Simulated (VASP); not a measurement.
TiO, 2 atoms in the cell. The typed cell holds 2 atoms: a = 3.055 Å, b = 3.081 Å, c = 3.278 Å, α = 90.52°, β = 89.55°, γ = 121.61°. 

| Property | Result |
| --- | --- |
| Program | VASP 6.6.1 |
| Task | single point |
| Functional | PBEsol |
| Potentials or basis | VASP PAW PBE potentials, release 64 (Ti_sv, O) |
| Cutoff | 520 eV |
| k mesh | 6 × 6 × 6 |
| Occupations | gaussian, width 0.1 eV |
| Spin | no spin polarisation |
| Dipole correction | no |
| Further INCAR settings | ALGO = Normal; EDIFF = 1e-07; NBANDS = 16 |

Potentials or basis: VASP PAW PBE potentials, release 64 (Ti_sv, O).

The run is started by

```console
$ cat potpaw_PBE.64/Ti_sv/POTCAR potpaw_PBE.64/O/POTCAR > POTCAR
$ mpirun -np 1 vasp_std > vasp.out
```

Hardware: 1 thread of Intel(R) Xeon(R) 6975P-C (Granite Rapids) (shared host).

**Question.** Estimate the wall time of this run.

**Answer.** Wall time 15 s on 1 thread of Intel(R) Xeon(R) 6975P-C (Granite Rapids), on a shared host, peak memory 0.16 GiB. Counts: scf iterations 15, k points 112.
